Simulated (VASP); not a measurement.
The system is ScGa3.

```
Sc Ga
1.0
     4.09500    0.00000    0.00000
     0.00000    4.09500    0.00000
     0.00000    0.00000    4.09500
Sc Ga
1 3
Direct
  0.00000 0.00000 0.00000
  0.00000 0.50000 0.50000
  0.50000 0.00000 0.50000
  0.50000 0.50000 0.00000
```

| Item | Value |
| --- | --- |
| Program | VASP 6.6.1 |
| Task | relaxation of cell and atoms |
| Functional | PBEsol |
| Potentials or basis | VASP PAW PBE potentials, release 64 (Sc_sv, Ga_d) |
| Cutoff | 600 eV |
| k mesh | 14 × 14 × 14 |
| Occupations | gaussian, width 0.1 eV |
| Spin | no spin polarisation |

At the start: pressure -2.6 GPa; volume 17.17 Å³/atom.

**Question.** Where does the relaxation end?

**Answer.** Over 3 steps the energy falls by 5.0 meV/atom and the volume is 16.58 Å³/atom (-3.4 %); space group Pm-3m (No. 221, to 0.1 Å) before and after.

The path:
| step | energy change (eV) | largest force (eV/Å) | pressure (GPa) | volume (Å³) |
| --- | --- | --- | --- | --- |
| 1 | 0.0000 | 0.0000 | -2.58 | 68.67 |
| 2 | -0.0192 | 0.0000 | 0.49 | 65.96 |
| 3 | -0.0198 | 0.0000 | -0.01 | 66.33 |

Final structure:
```cif
data_structure
_symmetry_space_group_name_H-M 'P 1'
_symmetry_Int_Tables_number 1
_cell_length_a 4.0479
_cell_length_b 4.0479
_cell_length_c 4.0479
_cell_angle_alpha 90.000
_cell_angle_beta 90.000
_cell_angle_gamma 90.000
_cell_volume 66.33
loop_
_atom_site_label
_atom_site_type_symbol
_atom_site_fract_x
_atom_site_fract_y
_atom_site_fract_z
_atom_site_occupancy
Sc1 Sc 0.00000 0.00000 0.00000 1
Ga1 Ga 0.00000 0.50000 0.50000 1
Ga2 Ga 0.50000 0.00000 0.50000 1
Ga3 Ga 0.50000 0.50000 0.00000 1
```

Caveat: the PAW data sets were made with another functional, which shifts forces and pressure a little.

Time and hardware: the PBEsol cell relaxation behind this (4 atoms in its input) took 4.1 min of wall time on one MPI rank of Intel Xeon 6975P-C (Granite Rapids). Command: `mpirun -np 1 vasp_std > vasp.out`. The host was shared, so the time is rough.
